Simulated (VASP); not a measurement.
# Ga7As (R-3m) in VASP: single point with PBE

Aim: the single point of Ga7As with PBE.

All numbers are computed with VASP 6.6.1; they aren't measurements. Logs are shortened: lines on timing, memory, paths and dates and some standing lists are left out, and cuts for length are marked.

### 1 The cell of the first run

The structure is trigonal, space group R-3m (No. 166). Conventional cell: a = 6.492 Å, b = 6.492 Å, c = 12.962 Å, α = 90.00°, β = 90.00°, γ = 120.00°. Ga (site symmetry 2/m) has 2 As at 2.86 Å and 10 Ga at 2.86 to 3.25 Å within 3.8 Å. Within 3.8 Å of Ga (site symmetry 2/m) lie 10 Ga at 2.86 to 3.25 Å and 2 As at 3.25 Å. Ga (site symmetry -3m) has 12 Ga at 2.86 to 3.25 Å within 3.8 Å. As (site symmetry -3m) has 12 Ga at 2.86 to 3.25 Å within 3.8 Å.

The cell was generated, and may not be a known phase.

### 2 Single point, PBE

Input file INCAR:

```
SYSTEM = Ga7As
ALGO     = Normal         ! electronic algorithm
EDIFF    = 1E-6           ! SCF threshold, eV
ENCUT    = 500            ! plane-wave cutoff, eV
GGA      = PE             ! functional
GGA_COMPAT= .False.      
ISIF     = 2              ! what is computed and relaxed
ISMEAR   = 0              ! smearing method
LASPH    = .True.         ! aspherical terms in the spheres
LCHARG   = .False.        ! write CHGCAR
LREAL    = .False.        ! projectors in reciprocal space
LWAVE    = .False.        ! write WAVECAR
NBANDS   = 58             ! bands
NELM     = 120            ! most SCF steps
PREC     = Accurate       ! precision mode
SIGMA    = 0.1            ! smearing width, eV
```

Input file KPOINTS:

```
k-points
0
Gamma
  3 3 3
  0 0 0
```

Input file POSCAR:

```
Ga7As
1.0
    3.2462374128      1.8742160442      4.3205791757
   -3.2462374128      1.8742160442      4.3205791757
    0.0000000000     -3.7484320883      4.3205791757
Ga As
7 1
Direct
    0.5000000000      0.5000000000      0.0000000000
    0.0000000000      0.5000000000      0.5000000000
    0.5000000000      0.0000000000      0.5000000000
    0.0000000000      0.0000000000      0.5000000000
    0.5000000000      0.0000000000      0.0000000000
    0.0000000000      0.5000000000      0.0000000000
    0.0000000000      0.0000000000      0.0000000000
    0.5000000000      0.5000000000      0.5000000000
```

Potentials or basis: VASP PAW PBE potentials, release 64 (Ga_d, As).

Started as:

```bash
> cat potpaw_PBE.64/Ga_d/POTCAR potpaw_PBE.64/As/POTCAR > POTCAR
> mpirun -np 1 vasp_std > vasp.out
```

OUTCAR:

```text
SYSTEM = Ga7As
   EDIFF = 1E-6
   ENCUT = 500
   GGA = PE
   ISIF = 2
   ISMEAR = 0
   LASPH = .True.
   LREAL = .False.
   NELM = 120
   PREC = Accurate

 ion  position               nearest neighbor table
   1  0.500  0.500  0.000-   8 2.86   8 2.86   5 2.86   6 2.86   5 2.86   6 2.86
   2  0.000  0.500  0.500-   6 2.86   6 2.86   8 2.86   4 2.86   4 2.86   8 2.86
   3  0.500  0.000  0.500-   5 2.86   5 2.86   8 2.86   4 2.86   8 2.86   4 2.86
   4  0.000  0.000  0.500-   7 2.86   7 2.86   2 2.86   3 2.86   2 2.86   3 2.86
   5  0.500  0.000  0.000-   3 2.86   3 2.86   7 2.86   1 2.86   1 2.86   7 2.86
   6  0.000  0.500  0.000-   2 2.86   2 2.86   7 2.86   1 2.86   7 2.86   1 2.86
   7  0.000  0.000  0.000-   4 2.86   4 2.86   6 2.86   5 2.86   6 2.86   5 2.86
   8  0.500  0.500  0.500-   1 2.86   1 2.86   3 2.86   2 2.86   3 2.86   2 2.86

  LATTYP: Found a trigonal (rhomboedric) cell.
 ALAT       =     5.7199779313
 COS(alpha) =     0.3558279955

  Lattice vectors:

 A1 = (   3.2462374128,   1.8742160442,   4.3205791757)
 A2 = (  -3.2462374128,   1.8742160442,   4.3205791757)
 A3 = (   0.0000000000,  -3.7484320883,   4.3205791757)

Analysis of symmetry for initial positions (statically):
=====================================================================
 Subroutine PRICEL returns:
 Original cell was already a primitive cell.

 Routine SETGRP: Setting up the symmetry group for a
 trigonal (rhombohedral) supercell.

 Subroutine GETGRP returns: Found 12 space group operations
 (whereof 12 operations were pure point group operations)
 out of a pool of 12 trial point group operations.

The static configuration has the point symmetry D_3d.

Analysis of symmetry for dynamics (positions and initial velocities):
=====================================================================
 Subroutine PRICEL returns:
 Original cell was already a primitive cell.

 Routine SETGRP: Setting up the symmetry group for a
 trigonal (rhombohedral) supercell.

 Subroutine GETGRP returns: Found 12 space group operations
 (whereof 12 operations were pure point group operations)
 out of a pool of 12 trial point group operations.

The dynamic configuration has the point symmetry D_3d.

 Subroutine INISYM returns: Found 12 space group operations
 (whereof 12 operations are pure point group operations),
 and found     1 'primitive' translations

----------------------------------------------------------------------------------------

                                     Primitive cell

  volume of cell :     157.7223

  direct lattice vectors                    reciprocal lattice vectors
     3.246237413  1.874216044  4.320579176     0.154024471  0.088926070  0.077150150
    -3.246237413  1.874216044  4.320579176    -0.154024471  0.088926070  0.077150150
     0.000000000 -3.748432088  4.320579176     0.000000000 -0.177852139  0.077150150

  length of vectors
     5.719977931  5.719977931  5.719977931     0.193864719  0.193864719  0.193864719

  position of ions in fractional coordinates (direct lattice)
     0.500000000  0.500000000  0.000000000
     0.000000000  0.500000000  0.500000000
     0.500000000  0.000000000  0.500000000
     0.000000000  0.000000000  0.500000000
     0.500000000  1.000000000  0.000000000
     1.000000000  0.500000000  0.000000000
     0.000000000  0.000000000  0.000000000
     0.500000000  0.500000000  0.500000000

  ion indices of the primitive-cell ions
   primitive index   ion index
                 1           1
                 2           2
                 3           3
                 4           4
                 5           5
                 6           6
                 7           7
                 8           8

----------------------------------------------------------------------------------------

 KPOINTS: k-points

Automatic generation of k-mesh.
 Grid dimensions read from file:
 generate k-points for:    3    3    3

 Generating k-lattice:

  Cartesian coordinates                     Fractional coordinates (reciprocal lattice)
     0.051341490  0.029642023  0.025716717     0.333333333 -0.000000000  0.000000000
    -0.051341490  0.029642023  0.025716717    -0.000000000  0.333333333  0.000000000
     0.000000000 -0.059284046  0.025716717     0.000000000  0.000000000  0.333333333

  Length of vectors
     0.064621573  0.064621573  0.064621573

  Shift w.r.t. Gamma in fractional coordinates (k-lattice)
     0.000000000  0.000000000  0.000000000

 Subroutine IBZKPT returns following result:
 ===========================================

 Found      6 irreducible k-points:

 Following reciprocal coordinates:
            Coordinates               Weight
  0.000000  0.000000  0.000000      1.000000
  0.333333 -0.000000 -0.000000      6.000000
  0.333333  0.333333 -0.000000      6.000000
 -0.333333  0.333333  0.000000      6.000000
  0.333333  0.333333  0.333333      2.000000
 -0.333333  0.333333  0.333333      6.000000
   k-points           NKPTS =      6   k-points in BZ     NKDIM =      6   number of bands    NBANDS=     58
   number of dos      NEDOS =    301   number of ions     NIONS =      8
   total plane-waves  NPLWV =  74088
   dimension x,y,z NGX =    42 NGY =   42 NGZ =   42
   dimension x,y,z NGXF=    84 NGYF=   84 NGZF=   84
   ions per type =               7   1
   NGX,Y,Z   is equivalent  to a cutoff of  12.21, 12.21, 12.21 a.u.
   NGXF,Y,Z  is equivalent  to a cutoff of  24.41, 24.41, 24.41 a.u.
 SYSTEM =  Ga7As
   PREC   = accura    normal or accurate (medium, high low for compatibility)
   ISTART =      0    job   : 0-new  1-cont  2-samecut
   ICHARG =      2    charge: 1-file 2-atom 10-const
   ISPIN  =      1    spin polarized calculation?
   LNONCOLLINEAR =      F non collinear calculations
   LSORBIT =      F    spin-orbit coupling
   LASPH  =      T    aspherical Exc in radial PAW
   ENCUT  =  500.0 eV  36.75 Ry    6.06 a.u.  10.43 10.43 10.43*2*pi/ulx,y,z
   NELM   =    120;   NELMIN=  2; NELMDL= -5     # of ELM steps
   EDIFF  = 0.1E-05   stopping-criterion for ELM
   LREAL  =      F    real-space projection
   EDIFFG = 0.1E-04   stopping-criterion for IOM
   NSW    =      0    number of steps for IOM
   IBRION =     -1    ionic relax: 0-MD 1-quasi-New 2-CG
   NFREE  =      0    steps in history (QN), initial steepest desc. (CG)
   ISIF   =      2    stress and relaxation
   ISYM   =      2    0-nonsym 1-usesym 2-fastsym
   POTIM  = 0.5000    time-step for ionic-motion
   TEBEG  =    0.0;   TEEND  =   0.0 temperature during run
   PSTRESS=    0.0 pullay stress
   NELECT =      96.0000    total number of electrons
   NUPDOWN=      -1.0000    fix difference up-down
   EMIN   =  10.00;   EMAX   =-10.00  energy-range for DOS
   EFERMI =   0.00;   METHOD = LEGACY
   ISMEAR =     0;   SIGMA  =   0.10  broadening in eV -4-tet -1-fermi 0-gaus
   EFERMI_NEDOS =   21; number of points for ismear=-14 and -15
   IALGO  =     38    algorithm
   IMIX   =      4    mixing-type and parameters
     AMIX     =   0.40;   BMIX     =  1.00
     AMIX_MAG =   1.60;   BMIX_MAG =  1.00
  volume/ion in A,a.u.               =      19.72       133.05
  Fermi-wavevector in a.u.,A,eV,Ry     =   1.387397  2.621801 26.189465  1.924871
  Thomas-Fermi vector in A             =   2.511622
   LORBIT       =      0    0 simple, 1 ext, 2 COOP (PROOUT), +10 PAW based schemes
   GGA     = PE    functional components
   LHFCALC =     F    Hartree Fock is set to
   AEXX    =    0.0000 exact exchange contribution
   IVDW    =     0    specifies the selected vdW correction
   LEPSILON=     F    determine dielectric tensor
   LRPA    =     F    only Hartree local field effects (RPA)
 non-spin polarized calculation
 Gauss-broadening in eV      SIGMA  =   0.10
  energy-cutoff  :      500.00
  volume of cell :      157.72
 maximum number of plane-waves:      4023
 NGX is ok and might be reduce to    42

 number of electron      95.9999917 magnetization

 Free energy of the ion-electron system (eV)
  ---------------------------------------------------
  ext. energy  EPLUGINS =         0.00000000
  ---------------------------------------------------
  free energy    TOTEN  =       -24.82450533 eV

  energy without entropy =      -24.80489217  energy(sigma->0) =      -24.81469875

 E-fermi :   5.2851     XC(G=0): -10.7448

 val. band max:        5.2072553437   @ k =  -0.3333   0.3333   0.0000
 cond. band min:       5.2910883856   @ k =  -0.3333   0.3333   0.3333
 fundamental gap:      0.0838330418
 Fermi energy:         5.2851158185

 k-point     1 :       0.0000    0.0000    0.0000
  band No.  band energies     occupation
      1      -9.7746      2.00000
      2      -9.7745      2.00000
      3      -9.7745      2.00000
      4      -9.7370      2.00000
      5      -9.7370      2.00000
      6      -9.7368      2.00000
[... 50 lines left out ...]
     57      11.2473      0.00000
     58      11.3124      0.00000

 k-point     2 :       0.3333   -0.0000   -0.0000
  band No.  band energies     occupation
      1      -9.7618      2.00000
      2      -9.7578      2.00000
      3      -9.7272      2.00000
      4      -9.7221      2.00000
      5      -9.7068      2.00000
      6      -9.7050      2.00000
[... 50 lines left out ...]
     57      10.1329      0.00000
     58      10.8824      0.00000

 k-point     3 :       0.3333    0.3333   -0.0000
  band No.  band energies     occupation
      1      -9.7520      2.00000
      2      -9.7202      2.00000
      3      -9.6995      2.00000
      4      -9.6985      2.00000
      5      -9.6864      2.00000
      6      -9.6791      2.00000
[... 50 lines left out ...]
     57       9.4583      0.00000
     58       9.6225      0.00000

 k-point     4 :      -0.3333    0.3333    0.0000
  band No.  band energies     occupation
      1      -9.7479      2.00000
      2      -9.7107      2.00000
      3      -9.6981      2.00000
      4      -9.6955      2.00000
      5      -9.6848      2.00000
      6      -9.6848      2.00000
[... 50 lines left out ...]
     57       9.2300      0.00000
     58       9.4908      0.00000

 k-point     5 :       0.3333    0.3333    0.3333
  band No.  band energies     occupation
      1      -9.7087      2.00000
      2      -9.6992      2.00000
      3      -9.6992      2.00000
      4      -9.6759      2.00000
      5      -9.6759      2.00000
      6      -9.6633      2.00000
[... 50 lines left out ...]
     57      10.8603      0.00000
     58      10.8766      0.00000

 k-point     6 :      -0.3333    0.3333    0.3333
  band No.  band energies     occupation
      1      -9.7001      2.00000
      2      -9.6845      2.00000
      3      -9.6824      2.00000
      4      -9.6680      2.00000
      5      -9.6499      2.00000
      6      -9.6465      2.00000
[... 50 lines left out ...]
     57      10.0019      0.00000
     58      10.3671      0.00000

------------------------ aborting loop because EDIFF is reached ----------------------------------------

  FORCE on cell =-STRESS in cart. coord.  units (eV):
  Direction    XX          YY          ZZ          XY          YZ          ZX
  --------------------------------------------------------------------------------------
  -------------------------------------------------------------------------------------
  Total        0.1287101      0.1287101     -0.1196725      0.0000000     -0.0000000      0.0000000
  in kB        1.3074646      1.3074646     -1.2156594      0.0000000     -0.0000000      0.0000000
  external PRESSURE =       0.4664233 kB  Pullay stress =       0.0000000 kB

 VOLUME and BASIS-vectors are now :
 -----------------------------------------------------------------------------
  energy-cutoff  :      500.00
  volume of cell :      157.72
      direct lattice vectors                 reciprocal lattice vectors
     3.246237413  1.874216044  4.320579176     0.154024471  0.088926070  0.077150150
    -3.246237413  1.874216044  4.320579176    -0.154024471  0.088926070  0.077150150
     0.000000000 -3.748432088  4.320579176     0.000000000 -0.177852139  0.077150150

 POSITION                                       TOTAL-FORCE (eV/Angst)
 -----------------------------------------------------------------------------------
      0.00000      1.87422      4.32058         0.000000     -0.000000      0.000000
     -1.62312     -0.93711      4.32058         0.000000     -0.000000     -0.000000
      1.62312     -0.93711      4.32058        -0.000000     -0.000000      0.000000
      0.00000     -1.87422      2.16029         0.000000      0.000000     -0.000000
      1.62312      0.93711      2.16029         0.000000     -0.000000      0.000000
     -1.62312      0.93711      2.16029        -0.000000      0.000000      0.000000
      0.00000      0.00000      0.00000         0.000000      0.000000      0.000000
      0.00000      0.00000      6.48087         0.000000     -0.000000     -0.000000
 -----------------------------------------------------------------------------------
    total drift:                               -0.000000      0.000000     -0.000000

  FREE ENERGIE OF THE ION-ELECTRON SYSTEM (eV)
  ---------------------------------------------------
  free  energy   TOTEN  =       -24.8245053252 eV

  energy  without entropy=      -24.8048921655  energy(sigma->0) =      -24.81469875
```

Wall time 2 min (1 thread of Intel Xeon (Emerald Rapids), shared host); peak memory 0.26 GiB.

What came out:

```
Free energy            : -24.8245 eV
Pressure               : 0.0 GPa
Band gap on the k mesh : zero (bands 48 and 49 overlap by 3.79 eV)
```

Stress tensor (GPa, compression positive):
```
 0.13  0.00  0.00
 0.00  0.13  0.00
 0.00  0.00 -0.12
```

Levels at points of the mesh, in eV from the Fermi level:
```
           k point  band 45  band 46  band 47  band 48  band 49  band 50  band 51  band 52
(0.00, 0.00, 0.00)    -2.68    -2.68    -2.54    -2.42    -2.42    -2.37     1.78     1.78
```

Caveat: the k points lie up to 0.41 Å⁻¹ apart, too coarse for converged energies and pressures of a metal.

The gap in the log of VASP goes by the Fermi energy; the results here count the filled bands.